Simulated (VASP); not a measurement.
A run of VASP 6.6.1 is set up as follows.

The input INCAR:

```
  PREC = Accurate
  ENCUT = 520
  EDIFF = 1E-6
  ISMEAR = -1
  SIGMA = 0.1
  LREAL = False
  LASPH = True
  NELM = 60
  ALGO = Normal
  ISIF = 2
  LWAVE = False
  LCHARG = False
  GGA = B5
  ALDAX = 1.0
  AGGAX = 1.0
  AGGAC = 1.0
  ALDAC = 0.0
  NBANDS = 28
```

KPOINTS

```
regular mesh
0
Gamma
  16 16 5
```

The input POSCAR:

```
Ni
1.0
    2.4909436822      0.0000000000      0.0000000000
   -1.2454718411      2.1572205082      0.0000000000
    0.0000000000      0.0000000000      8.1681538416
Ni
4
Direct
    0.0000000000      1.0000000000      0.0000000000
    0.0000000000      1.0000000000      0.5000000000
    0.3333333333      0.6666666667      0.2500000000
    0.6666666667      0.3333333333      0.7500000000
```

Potentials or basis: VASP PAW PBE potentials, release 64 (Ni).

The run is started by

```sh
$ cat potpaw_PBE.64/Ni/POTCAR > POTCAR
$ mpirun -np 1 vasp_std > vasp.out
```

Q: Estimate the pressure.

A: 7.9 GPa.

Q: Estimate the band gap on the k mesh.

A: Zero (bands 20 and 21 overlap by 0.58 eV).

Stress tensor (GPa, compression positive):
```
7.89 0.00 0.00
0.00 7.89 0.00
0.00 0.00 7.80
```

Caveat: the cell stands under pressure; the PAW data sets were made with another functional, which shifts forces and pressure a little; the run has no spin polarisation. Spin polarisation is off, so any magnetic state and its effect on volume and gap are missing.

The BLYP single point behind this (4 atoms in its input) needed 63 s on one MPI rank of Intel Xeon 6975P-C (Granite Rapids). The host was shared, so the time is rough.
